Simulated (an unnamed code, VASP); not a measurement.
Al2InN3: VASP beside the unnamed code

Contents of INCAR:

```
SYSTEM = Al2InN3
PREC = Accurate ; ENCUT = 520
EDIFF = 1E-6 ; ISMEAR = 0
SIGMA = 0.05 ; LREAL = .False.
LASPH = .True. ; NELM = 80
ALGO = Normal ; ISIF = 2
LWAVE = .False. ; LCHARG = .False.
GGA = PE ; NBANDS = 46
```

The input KPOINTS:

```
Automatic mesh
0
Gamma
  6 6 6
  0 0 0
```

Contents of POSCAR:

```
Al2InN3
1.0
    4.8500540800     -2.7892950763      0.0000000000
    4.8500540800      2.7892950763      0.0000000000
    0.0000000000      0.0000000000      5.1780602358
Al In N
4 2 6
Direct
    0.0084427086      0.3348641725      0.9917411822
    0.6651358275      0.9915572914      0.9917411822
    0.9915572914      0.6651358275      0.4917411822
    0.3348641725      0.0084427086      0.4917411822
    0.3220722962      0.6779277038      0.9869930315
    0.6779277038      0.3220722962      0.4869930315
    0.0367610679      0.3336262977      0.3556963910
    0.6663737023      0.9632389321      0.3556963910
    0.9632389321      0.6663737023      0.8556963910
    0.3336262977      0.0367610679      0.8556963910
    0.2982358752      0.7017641248      0.4061317922
    0.7017641248      0.2982358752      0.9061317922
```

Input for the unnamed code:

```yaml
crystal:
  lattice:
    - [4.85005408, -2.7892950763, 0.0]
    - [4.85005408, 2.7892950763, 0.0]
    - [0.0, 0.0, 5.1780602358]
  atoms:
    - { symbol: Al, position: [0.0084427086, 0.3348641725, 0.9917411822] }
    - { symbol: Al, position: [0.6651358275, 0.9915572914, 0.9917411822] }
    - { symbol: Al, position: [0.9915572914, 0.6651358275, 0.4917411822] }
    - { symbol: Al, position: [0.3348641725, 0.0084427086, 0.4917411822] }
    - { symbol: In, position: [0.3220722962, 0.6779277038, 0.9869930315] }
    - { symbol: In, position: [0.6779277038, 0.3220722962, 0.4869930315] }
    - { symbol: "N", position: [0.0367610679, 0.3336262977, 0.355696391] }
    - { symbol: "N", position: [0.6663737023, 0.9632389321, 0.355696391] }
    - { symbol: "N", position: [0.9632389321, 0.6663737023, 0.855696391] }
    - { symbol: "N", position: [0.3336262977, 0.0367610679, 0.855696391] }
    - { symbol: "N", position: [0.2982358752, 0.7017641248, 0.4061317922] }
    - { symbol: "N", position: [0.7017641248, 0.2982358752, 0.9061317922] }
basis:
  ecutwfc: 520.0
kpoints:
  mp_grid: { grid: [6, 6, 6] }
hamiltonian:
  xc: pbe
  pseudopotentials: { kind: paw, paw: { folder: soft_1 } }
scf:
  occupations: { method: gaussian, width: 0.05 }
output:
  forces: true
  stress: true
  eigenvalues: true
  write_density: true
  write_potential: true
  elf: true
  volumetric_format: npy
```

Change from the starting cell: volume 11.675 Å^3 an atom, stretch along b over the lengths across it, relative to the relaxed cell 1.0000.

Alike in both runs: task single point; functional PBE; k mesh 6 × 6 × 6; occupations gaussian, width 0.05 eV; no spin polarisation.

|  | VASP | unnamed code |
| --- | --- | --- |
| version | VASP 6.6.1 | unnamed code |
| potentials or method | VASP PAW PBE potentials, release 64 (Al, In_d, N) | scalar-relativistic, plane waves, PAW |
| plane-wave cutoff (eV) | 520 | 520 |
| valence electrons in the cell | 68 | 68 |

```csv
,VASP,unnamed code,unnamed code less VASP
gap on the k mesh at the Fermi level (eV),2.39,2.39,-0.002
least direct gap on the mesh (eV),2.39,2.39,-0.002
pressure (GPa),7.5,7.5,+0.04
"traceless stress, the component that is largest in VASP (GPa)",-0.16,-0.17,-0.006
rms of the force components (eV/Å),0.020,0.013,-0.0071
```

Atom by atom the forces differ by 0.010 eV/Å (rms over components).

Run times:

|  | VASP | unnamed code |
| --- | --- | --- |
| wall time | not given | 16 s |
| run on | 1 core | 4 threads |
| processor | Intel Xeon 6975P-C (Granite Rapids) | Arm Neoverse V1 |
| launch command | `mpirun -np 1 vasp_std > vasp.out` | `dft run input.yaml --threads 4 --pin off --max-ram 8192MiB --backend cpu --events-out ev --progress --plain --runs-dir out` |

Each time is that of a single run on a host shared with other jobs, which can slow it. A time includes anything else that the run computed. The unnamed code was a development build.
